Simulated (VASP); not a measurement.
# ZnS (F-43m) in VASP: notebook

ZnS is run at these levels: LDA; tasks: elastic constants.

All numbers are computed with VASP 6.6.1; they aren't measurements. Logs are shortened: lines on timing, memory, paths and dates and some standing lists are left out, and cuts for length are marked.

## Step 1: The cell of the first run

It takes space group F-43m (No. 216, cubic). Conventional cell: a = 5.297 Å, b = 5.297 Å, c = 5.297 Å, α = 90.00°, β = 90.00°, γ = 90.00°. Within 3.0 Å of Zn (site symmetry -43m) lie 4 S at 2.29 Å. S (site symmetry -43m) has 4 Zn at 2.29 Å within 3.0 Å.

## Step 2: Elastic constants, LDA

INCAR reads:

```
SYSTEM = ZnS
PREC = Accurate ; ENCUT = 600
EDIFF = 1E-8 ; ISMEAR = 0
SIGMA = 0.01 ; LREAL = .FALSE.
LASPH = .TRUE. ; NELM = 100
ALGO = Normal ; ISIF = 3
LWAVE = .FALSE. ; LCHARG = .FALSE.
GGA = CA ; IBRION = 6
NFREE = 2 ; POTIM = 0.015
NSW = 1
```

KPOINTS reads:

```
Automatic mesh
0
G
  8 8 8
  0 0 0
```

POSCAR reads:

```
ZnS
1.0
    0.0000000000      2.6484702499      2.6484702499
    2.6484702499      0.0000000000      2.6484702499
    2.6484702499      2.6484702499      0.0000000000
Zn S
1 1
Direct
    0.7500000000      0.7500000000      0.7500000000
    0.0000000000      0.0000000000      0.0000000000
```

Potentials or basis: VASP PAW LDA potentials, release 64 (Zn, S).

Run with:

```bash
$ cat potpaw_LDA.64/Zn/POTCAR potpaw_LDA.64/S/POTCAR > POTCAR
$ mpirun -np 1 vasp_std > vasp.out
```

OUTCAR:

```text
SYSTEM = ZnS
   PREC = Accurate
   ENCUT = 600
   EDIFF = 1E-8
   ISMEAR = 0
   LREAL = .FALSE.
   LASPH = .TRUE.
   NELM = 100
   ISIF = 3
   GGA = CA
   IBRION = 6
   NFREE = 2
   POTIM = 0.015
   NSW = 1

 ion  position               nearest neighbor table
   1  0.750  0.750  0.750-   2 2.29   2 2.29   2 2.29   2 2.29
   2  0.000  0.000  0.000-   1 2.29   1 2.29   1 2.29   1 2.29

  LATTYP: Found a face centered cubic cell.
 ALAT       =     5.2969404998

  Lattice vectors:

 A1 = (   0.0000000000,   2.6484702499,   2.6484702499)
 A2 = (   2.6484702499,   0.0000000000,   2.6484702499)
 A3 = (   2.6484702499,   2.6484702499,   0.0000000000)

Analysis of symmetry for initial positions (statically):
=====================================================================
 Subroutine PRICEL returns:
 Original cell was already a primitive cell.

 Routine SETGRP: Setting up the symmetry group for a
 face centered cubic supercell.

 Subroutine GETGRP returns: Found 24 space group operations
 (whereof 24 operations were pure point group operations)
 out of a pool of 48 trial point group operations.

The static configuration has the point symmetry T_d .

Analysis of symmetry for dynamics (positions and initial velocities):
=====================================================================
 Subroutine PRICEL returns:
 Original cell was already a primitive cell.

 Routine SETGRP: Setting up the symmetry group for a
 face centered cubic supercell.

 Subroutine GETGRP returns: Found 24 space group operations
 (whereof 24 operations were pure point group operations)
 out of a pool of 48 trial point group operations.

The dynamic configuration has the point symmetry T_d .

 Subroutine INISYM returns: Found 24 space group operations
 (whereof 24 operations are pure point group operations),
 and found     1 'primitive' translations

----------------------------------------------------------------------------------------

                                     Primitive cell

  volume of cell :      37.1548

  direct lattice vectors                    reciprocal lattice vectors
     0.000000000  2.648470250  2.648470250    -0.188788226  0.188788226  0.188788226
     2.648470250  0.000000000  2.648470250     0.188788226 -0.188788226  0.188788226
     2.648470250  2.648470250  0.000000000     0.188788226  0.188788226 -0.188788226

  length of vectors
     3.745502547  3.745502547  3.745502547     0.326990799  0.326990799  0.326990799

  position of ions in fractional coordinates (direct lattice)
     0.750000000  0.750000000  0.750000000
     0.000000000  0.000000000  0.000000000

  ion indices of the primitive-cell ions
   primitive index   ion index
                 1           1
                 2           2

----------------------------------------------------------------------------------------

 KPOINTS: Automatic mesh

Automatic generation of k-mesh.
 Grid dimensions read from file:
 generate k-points for:    8    8    8

 Generating k-lattice:

  Cartesian coordinates                     Fractional coordinates (reciprocal lattice)
    -0.023598528  0.023598528  0.023598528     0.125000000  0.000000000  0.000000000
     0.023598528 -0.023598528  0.023598528     0.000000000  0.125000000  0.000000000
     0.023598528  0.023598528 -0.023598528     0.000000000  0.000000000  0.125000000

  Length of vectors
     0.040873850  0.040873850  0.040873850

  Shift w.r.t. Gamma in fractional coordinates (k-lattice)
     0.000000000  0.000000000  0.000000000

 Subroutine IBZKPT returns following result:
 ===========================================

 Found     29 irreducible k-points:

 Following reciprocal coordinates:
            Coordinates               Weight
  0.000000  0.000000  0.000000      1.000000
  0.125000  0.000000  0.000000      8.000000
  0.250000  0.000000  0.000000      8.000000
  0.375000  0.000000  0.000000      8.000000
  0.500000  0.000000  0.000000      4.000000
[... 58 lines left out ...]
     AMIX_MAG =   1.60;   BMIX_MAG =  1.00
  volume/ion in A,a.u.               =      18.58       125.37
  Fermi-wavevector in a.u.,A,eV,Ry     =   1.285762  2.429738 22.492931  1.653184
  Thomas-Fermi vector in A             =   2.417877
   LORBIT       =      0    0 simple, 1 ext, 2 COOP (PROOUT), +10 PAW based schemes
   GGA     = CA    functional components
   LHFCALC =     F    Hartree Fock is set to
   AEXX    =    0.0000 exact exchange contribution
   IVDW    =     0    specifies the selected vdW correction
   LEPSILON=     F    determine dielectric tensor
   LRPA    =     F    only Hartree local field effects (RPA)
 finite differences with symmetry
 non-spin polarized calculation
 Gauss-broadening in eV      SIGMA  =   0.01
  energy-cutoff  :      600.00
  volume of cell :       37.15
 maximum number of plane-waves:      1254
 NGX is ok and might be reduce to    30

--------------------------------------- Ionic step        1  -------------------------------------------

 number of electron      17.9999987 magnetization

 Free energy of the ion-electron system (eV)
  ---------------------------------------------------
  ext. energy  EPLUGINS =         0.00000000
  ---------------------------------------------------
  free energy    TOTEN  =        -8.20770397 eV

  energy without entropy =       -8.20770397  energy(sigma->0) =       -8.20770397

------------------------ aborting loop because EDIFF is reached ----------------------------------------

  FORCE on cell =-STRESS in cart. coord.  units (eV):
  Direction    XX          YY          ZZ          XY          YZ          ZX
  --------------------------------------------------------------------------------------
  -------------------------------------------------------------------------------------
  Total        0.0562552      0.0562552      0.0562552      0.0000000      0.0000000      0.0000000
  in kB        2.4258183      2.4258183      2.4258183      0.0000000      0.0000000      0.0000000
  external PRESSURE =       2.4258183 kB  Pullay stress =       0.0000000 kB
[... 89 lines left out ...]
  FREE ENERGIE OF THE ION-ELECTRON SYSTEM (eV)
  ---------------------------------------------------
  free  energy   TOTEN  =        -8.2037691940 eV

  energy  without entropy=       -8.2037691940  energy(sigma->0) =       -8.20376919

[... ionic steps 4 to 14 ...]

--------------------------------------- Ionic step       15  -------------------------------------------

 number of electron      17.9999995 magnetization

------------------------ aborting loop because EDIFF is reached ----------------------------------------
[... 67 lines left out ...]
--------------------------------------- Ionic step       17  -------------------------------------------

 number of electron      17.9999987 magnetization

 Free energy of the ion-electron system (eV)
  ---------------------------------------------------
  ext. energy  EPLUGINS =         0.00000000
  ---------------------------------------------------
  free energy    TOTEN  =        -8.20694375 eV

  energy without entropy =       -8.20694375  energy(sigma->0) =       -8.20694375

 E-fermi :   2.6043     XC(G=0): -10.3159

 val. band max:        2.5256353282   @ k =   0.0000   0.0000   0.0000
 cond. band min:       4.6725939868   @ k =   0.0000   0.0000   0.0000
 fundamental gap:      2.1469586586
 Fermi energy:         2.6042572725

 k-point     1 :       0.0000    0.0000    0.0000
  band No.  band energies     occupation
      1     -11.0344      2.00000
      2      -4.2575      2.00000
      3      -4.2449      2.00000
      4      -4.2322      2.00000
      5      -3.6920      2.00000
      6      -3.6918      2.00000
      7       2.4981      2.00000
      8       2.5128      2.00000
      9       2.5256      2.00000
     10       4.6726      0.00000
     11       8.7140      0.00000
     12       8.7212      0.00000
     13       8.7299      0.00000
[... 354 lines left out ...]
  band No.  band energies     occupation
      1      -9.7875      2.00000
      2      -4.1073      2.00000
      3      -4.0335      2.00000
      4      -3.7659      2.00000
      5      -3.6803      2.00000
      6      -3.3844      2.00000
      7      -2.8205      2.00000
      8      -0.0985      2.00000
      9       0.8835      2.00000
     10       7.4068      0.00000
     11       8.2535      0.00000
     12      10.3439      0.00000
     13      11.5434      0.00000

 [... further k-points ...]

------------------------ aborting loop because EDIFF is reached ----------------------------------------

  FORCE on cell =-STRESS in cart. coord.  units (eV):
  Direction    XX          YY          ZZ          XY          YZ          ZX
  --------------------------------------------------------------------------------------
  -------------------------------------------------------------------------------------
  Total        0.0562278      0.0585523      0.0585523      0.0000000      0.1026096      0.0000000
  in kB        2.4246365      2.5248717      2.5248717      0.0000000      4.4246960      0.0000000
  external PRESSURE =       2.4914600 kB  Pullay stress =       0.0000000 kB
[... 17 lines left out ...]
  FREE ENERGIE OF THE ION-ELECTRON SYSTEM (eV)
  ---------------------------------------------------
  free  energy   TOTEN  =        -8.2069437536 eV

  energy  without entropy=       -8.2069437536  energy(sigma->0) =       -8.20694375

 INTERNAL STRAIN TENSORS FROM STRAINED CELLS
 ============================================

 INTERNAL STRAIN TENSOR FOR ION    1 for displacements in x,y,z  (eV/Angst):
          X           Y           Z          XY          YZ          ZX
  --------------------------------------------------------------------------------
  x     0.00000     0.00000    -0.00000    -0.00000     6.84323    -0.00000
  y     0.00000    -0.00000    -0.00000    -0.00000    -0.00000     6.84353
  z     0.00000     0.00000    -0.00000     6.84393    -0.00000     0.00000

 INTERNAL STRAIN TENSORS FROM DISPLACED ATOMS
 ============================================

 INTERNAL STRAIN TENSOR FOR ION    1 for displacements in x,y,z  (eV/Angst):
          X           Y           Z          XY          YZ          ZX
  --------------------------------------------------------------------------------
  x     0.00000     0.00000     0.00000     0.00000     6.83322     0.00000
  y     0.00000     0.00000     0.00000     0.00000     0.00000     6.83322
  z     0.00000     0.00000     0.00000     6.83322     0.00000     0.00000

 INTERNAL STRAIN TENSOR FOR ION    2 for displacements in x,y,z  (eV/Angst):
          X           Y           Z          XY          YZ          ZX
  --------------------------------------------------------------------------------
  x    -0.00000     0.00000     0.00000     0.00000    -6.83993     0.00000
  y     0.00000    -0.00000     0.00000     0.00000     0.00000    -6.83993
  z     0.00000     0.00000    -0.00000    -6.83993     0.00000     0.00000

 Eigenvectors and eigenvalues of the dynamical matrix
 ----------------------------------------------------

   1 f  =    8.755479 THz    55.012297 2PiTHz  292.051345 cm-1    36.209736 meV
             X         Y         Z           dx          dy          dz
      3.972705  3.972705  3.972705    -0.572697   -0.000000   -0.000000
      0.000000  0.000000  0.000000     0.819767    0.000000   -0.000000
[... 21 lines left out ...]
   6 f/i=    0.009770 THz     0.061384 2PiTHz    0.325879 cm-1     0.040404 meV
             X         Y         Z           dx          dy          dz
      3.972705  3.972705  3.972705     0.020365   -0.156830   -0.804368
      0.000000  0.000000  0.000000     0.014227   -0.109563   -0.561939

--------------------------------------------------------------------------------------------------------

 ELASTIC MODULI CONTR FROM IONIC RELAXATION (kBar)
 Direction    XX          YY          ZZ          XY          YZ          ZX
 --------------------------------------------------------------------------------
 XX          -0.0000     -0.0000     -0.0000     -0.0000     -0.0000     -0.0000
 YY          -0.0000     -0.0000     -0.0000     -0.0000     -0.0000     -0.0000
 ZZ          -0.0000     -0.0000     -0.0000     -0.0000     -0.0000     -0.0000
 XY          -0.0000     -0.0000     -0.0000   -298.8955      0.0000      0.0000
 YZ          -0.0000     -0.0000     -0.0000      0.0000   -298.8955      0.0000
 ZX          -0.0000     -0.0000     -0.0000      0.0000      0.0000   -298.8955
 --------------------------------------------------------------------------------

 TOTAL ELASTIC MODULI (kBar)
 Direction    XX          YY          ZZ          XY          YZ          ZX
 --------------------------------------------------------------------------------
 XX        1172.2647    722.1095    722.1095     -0.0000      0.0000     -0.0000
 YY         722.1095   1172.2647    722.1095     -0.0000      0.0000      0.0000
 ZZ         722.1095    722.1095   1172.2647     -0.0000     -0.0000      0.0000
 XY          -0.0000     -0.0000     -0.0000    517.7648      0.0000      0.0000
 YZ           0.0000      0.0000     -0.0000      0.0000    517.7648      0.0000
 ZX          -0.0000      0.0000      0.0000      0.0000      0.0000    517.7648
 --------------------------------------------------------------------------------
```

Run time: 5 min. Hardware: 1 thread of Intel Xeon 6975P-C (Granite Rapids), shared host; peak memory 0.28 GiB.

Results:

- Elastic constants C11, C12, C44: 117, 72, 52 GPa
- Voigt bulk modulus: 87 GPa
- Highest phonon frequency at Γ, LO-TO splitting left out: 292 cm⁻¹

Phonon frequencies in cm⁻¹ (negative: imaginary):
| q point | frequencies |
| --- | --- |
| (0.000, 0.000, 0.000) | 0 0 0 292 292 292 |

Elastic tensor in Voigt notation (GPa, in the Cartesian axes of the cell as first typed):
```
117  72  72   0   0   0
 72 117  72   0   0   0
 72  72 117   0   0   0
  0   0   0  52   0   0
  0   0   0   0  52   0
  0   0   0   0   0  52
```

Clamped-ion elastic tensor (GPa):
```
117  72  72   0   0   0
 72 117  72   0   0   0
 72  72 117   0   0   0
  0   0   0  82   0   0
  0   0   0   0  82   0
  0   0   0   0   0  82
```

## Step 3: Elastic constants, LDA

INCAR reads:

```
SYSTEM = ZnS
PREC = Accurate ; ENCUT = 600
EDIFF = 1E-8 ; ISMEAR = 0
SIGMA = 0.01 ; LREAL = .False.
LASPH = .True. ; NELM = 100
ALGO = Normal ; ISIF = 3
LWAVE = .False. ; LCHARG = .True.
NBANDS = 16 ; IBRION = 6
NFREE = 2 ; POTIM = 0.015
NSW = 1
```

KPOINTS reads:

```
Automatic mesh
0
Gamma
  8 8 8
  0 0 0
```

POSCAR is that of step 2.

Potentials or basis: VASP PAW LDA potentials, release 64 (Zn, S).

Run with:

```bash
$ cat potpaw_LDA.64/Zn/POTCAR potpaw_LDA.64/S/POTCAR > POTCAR
$ mpirun -np 1 vasp_std > vasp.out
```

It took 6.3 min on 1 thread of Intel Xeon 6975P-C (Granite Rapids), shared host; peak memory 0.29 GiB.

The run converged. Its results:

```
Elastic constants C11, C12, C44                         : 117, 72, 52 GPa
Voigt bulk modulus                                      : 87 GPa
Highest phonon frequency at Γ, LO-TO splitting left out : 292 cm⁻¹
```

Phonon frequencies in cm⁻¹ (negative: imaginary):
| q point | frequencies |
| --- | --- |
| (0.000, 0.000, 0.000) | 0 0 0 292 292 292 |

Elastic tensor in Voigt notation (GPa, in the Cartesian axes of the cell as first typed):
```
117  72  72   0   0   0
 72 117  72   0   0   0
 72  72 117   0   0   0
  0   0   0  52   0   0
  0   0   0   0  52   0
  0   0   0   0   0  52
```

Clamped-ion elastic tensor (GPa):
```
117  72  72   0   0   0
 72 117  72   0   0   0
 72  72 117   0   0   0
  0   0   0  82   0   0
  0   0   0   0  82   0
  0   0   0   0   0  82
```

## Step 4: Elastic constants, LDA

INCAR reads:

```
PREC = Accurate
ENCUT = 500
EDIFF = 1E-8
ISMEAR = 0
SIGMA = 0.01
LREAL = False
LASPH = True
NELM = 120
ALGO = Normal
ISIF = 3
LWAVE = False
LCHARG = False
NBANDS = 16
IBRION = 6
NFREE = 2
POTIM = 0.015
NSW = 1
GGA_COMPAT = False
```

KPOINTS reads:

```
regular mesh
0
Gamma
  8 8 8
```

POSCAR is that of step 3.

Potentials or basis: VASP PAW LDA potentials, release 64 (Zn, S).

Run with:

```bash
$ cat potpaw_LDA.64/Zn/POTCAR potpaw_LDA.64/S/POTCAR > POTCAR
$ mpirun -np 1 vasp_std > vasp.out
```

OUTCAR:

```text
PREC = Accurate
   ENCUT = 500
   EDIFF = 1E-8
   ISMEAR = 0
   LREAL = False
   LASPH = True
   NELM = 120
   ISIF = 3
   IBRION = 6
   NFREE = 2
   POTIM = 0.015
   NSW = 1

 ion  position               nearest neighbor table
   1  0.750  0.750  0.750-   2 2.29   2 2.29   2 2.29   2 2.29
   2  0.000  0.000  0.000-   1 2.29   1 2.29   1 2.29   1 2.29

  LATTYP: Found a face centered cubic cell.
 ALAT       =     5.2969404998

  Lattice vectors:

 A1 = (   0.0000000000,   2.6484702499,   2.6484702499)
 A2 = (   2.6484702499,   0.0000000000,   2.6484702499)
 A3 = (   2.6484702499,   2.6484702499,   0.0000000000)

Analysis of symmetry for initial positions (statically):
=====================================================================
[... 878 lines left out ...]
  x     0.00000     0.00000     0.00000     0.00000     6.83642     0.00000
  y     0.00000     0.00000     0.00000     0.00000     0.00000     6.83642
  z     0.00000     0.00000     0.00000     6.83642     0.00000     0.00000

 INTERNAL STRAIN TENSOR FOR ION    2 for displacements in x,y,z  (eV/Angst):
          X           Y           Z          XY          YZ          ZX
  --------------------------------------------------------------------------------
  x     0.00000     0.00000     0.00000     0.00000    -6.84294     0.00000
  y     0.00000     0.00000     0.00000     0.00000     0.00000    -6.84294
  z     0.00000     0.00000     0.00000    -6.84294     0.00000     0.00000

 Eigenvectors and eigenvalues of the dynamical matrix
 ----------------------------------------------------

   1 f  =    8.770200 THz    55.104791 2PiTHz  292.542381 cm-1    36.270616 meV
             X         Y         Z           dx          dy          dz
      3.972705  3.972705  3.972705    -0.000000   -0.000000    0.574488
      0.000000  0.000000  0.000000     0.000000    0.000000   -0.818513
[... 21 lines left out ...]
   6 f/i=    0.009385 THz     0.058965 2PiTHz    0.313034 cm-1     0.038811 meV
             X         Y         Z           dx          dy          dz
      3.972705  3.972705  3.972705     0.790690   -0.198169    0.074173
      0.000000  0.000000  0.000000     0.554960   -0.139088    0.052060

--------------------------------------------------------------------------------------------------------

 ELASTIC MODULI CONTR FROM IONIC RELAXATION (kBar)
 Direction    XX          YY          ZZ          XY          YZ          ZX
 --------------------------------------------------------------------------------
 XX          -0.0000     -0.0000     -0.0000      0.0000      0.0000      0.0000
 YY          -0.0000     -0.0000     -0.0000      0.0000      0.0000      0.0000
 ZZ          -0.0000     -0.0000     -0.0000      0.0000      0.0000      0.0000
 XY           0.0000      0.0000      0.0000   -297.6889     -0.0000     -0.0000
 YZ           0.0000      0.0000      0.0000     -0.0000   -297.6889     -0.0000
 ZX           0.0000      0.0000      0.0000     -0.0000      0.0000   -297.6889
 --------------------------------------------------------------------------------

 TOTAL ELASTIC MODULI (kBar)
 Direction    XX          YY          ZZ          XY          YZ          ZX
 --------------------------------------------------------------------------------
 XX        1177.7665    724.1852    724.1852      0.0000      0.0000     -0.0000
 YY         724.1852   1177.7665    724.1852     -0.0000     -0.0000     -0.0000
 ZZ         724.1852    724.1852   1177.7665      0.0000      0.0000      0.0000
 XY           0.0000     -0.0000      0.0000    522.4890     -0.0000     -0.0000
 YZ           0.0000     -0.0000      0.0000     -0.0000    522.4890     -0.0000
 ZX          -0.0000     -0.0000      0.0000     -0.0000      0.0000    522.4890
 --------------------------------------------------------------------------------
```

Run time: 12 min. Hardware: 1 thread of Intel Xeon (Emerald Rapids), shared host; peak memory 0.26 GiB.

Results:

```yaml
Elastic_constants_C11_C12_C44: 118, 72, 52 GPa
Voigt_bulk_modulus: 88 GPa
Highest_phonon_frequency_at_Γ_LO-TO_splitting_left_out: 293 cm⁻¹
```

Phonon frequencies in cm⁻¹ (negative: imaginary):
```tsv
q point	frequencies
(0.000, 0.000, 0.000)	0 0 0 293 293 293
```

Elastic tensor in Voigt notation (GPa, in the Cartesian axes of the cell as first typed):
```
118  72  72   0   0   0
 72 118  72   0   0   0
 72  72 118   0   0   0
  0   0   0  52   0   0
  0   0   0   0  52   0
  0   0   0   0   0  52
```

Clamped-ion elastic tensor (GPa):
```
118  72  72   0   0   0
 72 118  72   0   0   0
 72  72 118   0   0   0
  0   0   0  82   0   0
  0   0   0   0  82   0
  0   0   0   0   0  82
```
